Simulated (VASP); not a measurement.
Here is a VASP 6.6.1 calculation.

File INCAR:

```
SYSTEM = Nb16H
PREC     = Accurate       ! precision mode
ENCUT    = 520            ! plane-wave cutoff, eV
EDIFF    = 1E-7           ! SCF threshold, eV
ISMEAR   = 0              ! smearing method
SIGMA    = 0.1            ! smearing width, eV
LREAL    = Auto         
LASPH    = .TRUE.         ! aspherical terms in the spheres
NELM     = 100            ! most SCF steps
ALGO     = Normal         ! electronic algorithm
ISIF     = 2              ! what is computed and relaxed
LWAVE    = .FALSE.        ! write WAVECAR
LCHARG   = .FALSE.        ! write CHGCAR
GGA      = PE             ! functional
NBANDS   = 118            ! bands
```

KPOINTS

```
regular mesh
0
G
  3 3 3
  0 0 0
```

File POSCAR:

```
Nb16H
1.0
    6.6000000000      0.0000000000      0.0000000000
    0.0000000000      6.6000000000      0.0000000000
    0.0000000000      0.0000000000      6.6000000000
Nb H
16 1
Direct
    0.0016516667      0.0004913636     -0.0001584848
    0.5022854545      0.0004584848     -0.0001571212
    0.0016534848      0.5006822727     -0.0001533333
   -0.0057256061      0.0070424242      0.4998486364
    0.2482066667      0.2505998485      0.2499815152
    0.5023595455      0.5006430303     -0.0001556061
    0.4998537879      0.0015924242      0.4998325758
    0.7475598485      0.2506027273      0.2499754545
   -0.0056772727      0.4942893939      0.4998556061
    0.2555734848      0.7505484848      0.2434356061
    0.2482060606      0.2505937879      0.7497093939
    0.4999386364      0.4995931818      0.4998354545
    0.7499562121      0.7506353030      0.2488065152
    0.7475434848      0.2506000000      0.7497322727
    0.2555686364      0.7505427273      0.7562221212
    0.7499366667      0.7506333333      0.7508795455
    0.1248059091      0.7507668182      0.4998231818
```

Potentials or basis: VASP PAW PBE potentials, release 64 (Nb_sv, H).

The run is started by

```bash
$ cat potpaw_PBE.64/Nb_sv/POTCAR potpaw_PBE.64/H/POTCAR > POTCAR
$ mpirun -np 1 vasp_std > vasp.out
```

Task: What does it give for the band gap on the k mesh?

Result: Zero (an odd number of electrons rules out a gap without spin polarisation).

Task: What does it give for the largest force?

Result: 0.009 eV/Å.

Task: What does it give for the pressure?

Result: 2.2 GPa.

Forces in eV/Å, atoms in the order of the input:
```
Nb   0.001  0.006  0.000
Nb   0.002  0.003  0.000
Nb   0.003 -0.005  0.000
Nb  -0.004  0.002  0.000
Nb  -0.001 -0.001 -0.008
Nb  -0.001 -0.001  0.000
Nb   0.001 -0.001  0.001
Nb  -0.001  0.001 -0.004
Nb  -0.004 -0.003 -0.001
Nb   0.000  0.002  0.003
Nb  -0.001  0.000  0.008
Nb  -0.003  0.003  0.000
Nb   0.001 -0.002  0.006
Nb   0.000  0.001  0.003
Nb   0.000  0.003 -0.002
Nb   0.002 -0.002 -0.006
H    0.004 -0.004  0.000
```

Timing: the PBE single point behind this (17 atoms in its input) needed 22 min of wall time on one MPI rank of Intel Xeon Platinum 8259CL (Skylake/Cascade Lake). The host was shared with other jobs.
